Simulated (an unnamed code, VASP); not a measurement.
# Sn in VASP and in the unnamed code

Contents of POSCAR:

```
Sn
1.0
    4.4558829926      0.0000000000      0.0000000000
    0.5688236607      4.4194267600      0.0000000000
    0.0000000000      0.0000000000     26.9022719744
Sn
10
Direct
    0.7735893058      0.7735893058      0.2787868626
    0.2169866323      0.2169866323      0.3048119376
    0.5471786117      0.5471786117      0.3828871625
    0.9905759381      0.9905759381      0.4089122375
    0.3207679175      0.3207679175      0.4869874625
    0.7641652440      0.7641652440      0.5130125375
    0.0943572233      0.0943572233      0.5910877625
    0.5377545498      0.5377545498      0.6171128375
    0.8679465292      0.8679465292      0.6951880624
    0.3113438556      0.3113438556      0.7212131374
```

INCAR.step1

```
SYSTEM = Sn
  ALGO = Normal
  DIPOL = 0.5 0.5 0.500
  EDIFF = 1E-5
  ENCUT = 440
  GGA = PE
  GGA_COMPAT = .False.
  IDIPOL = 3
  ISMEAR = 0
  KPAR = 4
  LASPH = .True.
  LCHARG = .False.
  LDIPOL = .True.
  LREAL = .False.
  LWAVE = .True.
  NBANDS = 81
  NELM = 120
  NELMDL = -8
  PREC = Accurate
  SIGMA = 0.1
```

The input INCAR.step2:

```
SYSTEM = Sn
  ALGO = Normal
  DIPOL = 0.5 0.5 0.500
  EDIFF = 1E-6
  ENCUT = 440
  GGA_COMPAT = .False.
  IDIPOL = 3
  ISIF = 2
  ISMEAR = 0
  ISTART = 1
  KPAR = 4
  LASPH = .True.
  LCHARG = .True.
  LDIPOL = .True.
  LMIXTAU = .True.
  LREAL = .False.
  LVACPOTAV = .True.
  LVHAR = .True.
  LWAVE = .False.
  METAGGA = R2SCAN
  NBANDS = 81
  NELM = 120
  PREC = Accurate
  SIGMA = 0.1
```

The input KPOINTS:

```
k-points
0
Gamma
  8 8 1
  0 0 0
```

Input for the unnamed code:

```yaml
crystal:
  lattice:
    - [4.4558829926, 0.0, 0.0]
    - [0.5688236607, 4.41942676, 0.0]
    - [0.0, 0.0, 26.9022719744]
  atoms:
    - { symbol: Sn, position: [0.7735893058, 0.7735893058, 0.2787868626] }
    - { symbol: Sn, position: [0.2169866323, 0.2169866323, 0.3048119376] }
    - { symbol: Sn, position: [0.5471786117, 0.5471786117, 0.3828871625] }
    - { symbol: Sn, position: [0.9905759381, 0.9905759381, 0.4089122375] }
    - { symbol: Sn, position: [0.3207679175, 0.3207679175, 0.4869874625] }
    - { symbol: Sn, position: [0.764165244, 0.764165244, 0.5130125375] }
    - { symbol: Sn, position: [0.0943572233, 0.0943572233, 0.5910877625] }
    - { symbol: Sn, position: [0.5377545498, 0.5377545498, 0.6171128375] }
    - { symbol: Sn, position: [0.8679465292, 0.8679465292, 0.6951880624] }
    - { symbol: Sn, position: [0.3113438556, 0.3113438556, 0.7212131374] }
basis:
  ecutwfc: 500
kpoints:
  mp_grid: { grid: [8, 8, 1] }
hamiltonian:
  xc: r2scan
scf:
  occupations: { method: gaussian, width: 0.1 }
output:
  forces: true
  stress: true
  eigenvalues: true
  write_density: true
  write_potential: true
  elf: true
  volumetric_format: npy
efield:
  axis: 3
  dipole_correction: true
```

Alike in both runs: task single point; functional r2SCAN; k mesh 8 × 8 × 1; occupations gaussian, width 0.1 eV; no spin polarisation.

|  | VASP | unnamed code |
| --- | --- | --- |
| version | VASP 6.6.1 | unnamed code |
| potentials or method | VASP PAW PBE potentials, release 64 (Sn_d) | scalar-relativistic, plane waves, PAW |
| plane-wave cutoff (eV) | 440 | 500 |
| valence electrons in the cell | 140 | 140 |

|  | VASP | unnamed code | unnamed code less VASP |
| --- | --- | --- | --- |
| gap on the k mesh at the Fermi level (eV) | none | none | - |
| rms of the force components (eV/Å) | 0.138 | 0.139 | +0.0004 |
| work function, face that differs most (eV) | 4.20 | 4.20 | +0.002 |

VASP's potentials were made for PBE, not for r2SCAN. Atom by atom the forces differ by 0.002 eV/Å (rms over components). A gap of «none» marks a metal or a gap that the smearing closes. The unnamed code's warnings: xc potential rough in thin density.

How long it took:

- unnamed code: 92 s of wall time on 2 threads of an Intel Xeon Platinum 8488C (Sapphire Rapids), started by `dft run input.yaml --threads 2 --pin off --max-ram 5120MiB --backend cpu --events-out ev --progress --plain --runs-dir out`.

Each run was timed once on a shared host, so it is rough. A run may also have computed things that aren't shown. The unnamed code was a development build.
